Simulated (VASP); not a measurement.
Input of a VASP 6.6.1 run:

Contents of INCAR:

```
  PREC = Accurate
  ENCUT = 600
  EDIFF = 1E-6
  ISMEAR = 0
  SIGMA = 0.1
  LREAL = False
  LASPH = True
  NELM = 100
  ALGO = Normal
  ISIF = 3
  LWAVE = False
  LCHARG = False
  GGA = PE
  IBRION = 2
  NSW = 100
  EDIFFG = -0.01
```

File KPOINTS:

```
regular mesh
0
Gamma
  6 6 12
```

File POSCAR:

```
B3P2
1.0
    5.9958051601      0.0000000000      0.0000000000
    0.0000000000      5.9958051601      0.0000000000
    0.0000000000      0.0000000000      3.1920788606
B P
6 4
Direct
    0.0000000000      0.0000000000      0.0000000000
    0.5000000000      0.5000000000      0.0000000000
    0.0951140164      0.5951140164      0.5000000000
    0.4048859836      0.0951140164      0.5000000000
    0.9048859836      0.4048859836      0.5000000000
    0.5951140164      0.9048859836      0.5000000000
    0.2197668258      0.7197668258      0.0000000000
    0.2802331742      0.2197668258      0.0000000000
    0.7802331742      0.2802331742      0.0000000000
    0.7197668258      0.7802331742      0.0000000000
```

Potentials or basis: VASP PAW PBE potentials, release 64 (B, P).

Run with:

```console
$ cat potpaw_PBE.64/B/POTCAR potpaw_PBE.64/P/POTCAR > POTCAR
$ mpirun -np 1 vasp_std > vasp.out
```

(1) What does it give for the relaxed volume?

(2) What does it give for the relaxed cell?

(3) What does it give for the band gap on the k mesh?

Results:

(1) 11.44 Å³/atom.

(2) a = 5.986 Å, b = 5.986 Å, c = 3.193 Å, α = 90.00°, β = 90.00°, γ = 90.00°.

(3) zero (bands 19 and 20 overlap by 2.90 eV).

Run time: the PBE cell relaxation behind this (10 atoms in its input) took 11 min (wall time) on one MPI rank of Intel Xeon 8259CL. The host was shared with other jobs, which can slow a run.
